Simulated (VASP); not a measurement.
A run of VASP 6.6.1 is set up as follows.

File INCAR:

```
PREC = Accurate ; ENCUT = 520
EDIFF = 1E-6 ; ISMEAR = 0
SIGMA = 0.05 ; LREAL = Auto
LASPH = T ; NELM = 100
ALGO = Normal ; ISIF = 2
LWAVE = F ; LCHARG = F
LDIPOL = T ; IDIPOL = 3
DIPOL = 0.5 0.5 0.545 ; GGA = CA
NBANDS = 49
```

File KPOINTS:

```
Automatic mesh
0
Gamma
  3 6 1
```

POSCAR

```
Si6H4C
1.0
    7.6805938572      0.0000000000      0.0000000000
    0.0000000000      3.8402969286      0.0000000000
    0.0000000000      0.0000000000     22.8087500000
Si H C
12 8 2
Direct
    0.0970761520      0.0026446556      0.6532981768
    0.4029238480     -0.0026446556      0.6532981768
    0.0080767271      0.5010490855      0.6039630557
    0.4919232729      0.4989509145      0.6039630557
    0.2500000000      0.5000000000      0.5406732931
    0.7500000000      0.5000000000      0.5485657277
    0.2500000000      0.0000000000      0.4831803514
    0.7500000000      0.0000000000      0.4884113911
   -0.0031096287     -0.0002413732      0.4269888781
    0.5031096287      0.0002413732      0.4269888781
    0.0000000000      0.5000000000      0.3691565737
    0.5000000000      0.5000000000      0.3691565737
   -0.1510299882      0.5000000000      0.3288211761
    0.1510299882      0.5000000000      0.3288211761
    0.3489700118      0.5000000000      0.3288211761
    0.6510299882      0.5000000000      0.3288211761
    0.1279406850      0.3149930929      0.7475314612
    0.0754175335     -0.1213496226      0.7659455855
    0.4245824665      0.1213496226      0.7659455855
    0.3720593150     -0.3149930929      0.7475314612
    0.1521812060      0.0405430149      0.7355663347
    0.3478187940     -0.0405430149      0.7355663347
```

Potentials or basis: VASP PAW LDA potentials, release 64 (Si, H, C).

Launch:

```bash
$ cat potpaw_LDA.64/Si/POTCAR potpaw_LDA.64/H/POTCAR potpaw_LDA.64/C/POTCAR > POTCAR
$ mpirun -np 1 vasp_std > vasp.out
```

Task: Estimate the largest force.

Result: 0.219 eV/Å.

Task: Predict the band gap on the k mesh.

Result: 1.17 eV (least direct gap 1.22 eV).

Forces in eV/Å, atoms in the order of the input:
```
Si  -0.013 -0.002 -0.023
Si   0.013  0.002 -0.023
Si  -0.004  0.000  0.000
Si   0.004  0.000  0.000
Si   0.000  0.000  0.003
Si   0.000  0.000  0.003
Si   0.000  0.000 -0.001
Si   0.000  0.000 -0.003
Si  -0.003  0.002 -0.001
Si   0.003 -0.002 -0.001
Si  -0.207 -0.009  0.070
Si   0.207  0.009  0.070
H   -0.023 -0.001 -0.069
H    0.043 -0.001 -0.006
H   -0.043  0.001 -0.006
H    0.023  0.001 -0.069
H   -0.008  0.044  0.012
H   -0.025 -0.025  0.029
H    0.025  0.025  0.029
H    0.008 -0.044  0.012
C   -0.025 -0.005 -0.014
C    0.025  0.005 -0.014
```

The LDA single point behind this (22 atoms in its input) took 9.5 min of wall time on one MPI rank of Intel Xeon Platinum 8259CL (Skylake/Cascade Lake). The host was shared, so the time is rough.
